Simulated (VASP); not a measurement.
ScAlN2, 4 atoms in the cell. Symmetry: P-3m1, No. 164, trigonal system. Conventional cell: a = 3.171 Å, b = 3.171 Å, c = 5.509 Å, α = 90.00°, β = 90.00°, γ = 120.00°. Sc (site symmetry -3m) has 6 N at 2.36 Å and 2 Al at 2.75 Å and 6 Sc at 3.17 Å within 3.2 Å. Within 2.9 Å of Al (site symmetry -3m) lie 6 N at 2.23 Å and 2 Sc at 2.75 Å. N (site symmetry 3m) has 3 Al at 2.23 Å and 3 Sc at 2.36 Å within 2.9 Å. The cell was generated, and may not be a known phase.

| Property | Result |
| --- | --- |
| Program | VASP 6.6.1 |
| Task | relaxation of cell and atoms |
| Functional | PBE |
| Potentials or basis | VASP PAW PBE potentials, release 64 (Sc_sv, Al, N) |
| Cutoff | 600 eV |
| k mesh | 5 × 5 × 3 |
| Occupations | gaussian, width 0.15 eV |
| Spin | no spin polarisation |
| Dipole correction | no |
| Further INCAR settings | ALGO = Normal; EDIFF = 1e-07; IBRION = 2; EDIFFG = -0.08; NSW = 36; ISIF = 3 |

Potentials or basis: VASP PAW PBE potentials, release 64 (Sc_sv, Al, N).

The run is started by

```bash
$ cat potpaw_PBE.64/Sc_sv/POTCAR potpaw_PBE.64/Al/POTCAR potpaw_PBE.64/N/POTCAR > POTCAR
$ mpirun -np 1 vasp_std > vasp.out
```

Hardware: 1 thread of Intel Xeon 8481C (shared host).

Q: How long does it take, and how much memory?

A: Wall time 110 s on 1 thread of Intel Xeon 8481C, with other jobs on the host, peak memory 0.2 GiB. Counts: scf iterations 72, k points 12, ion steps 7.
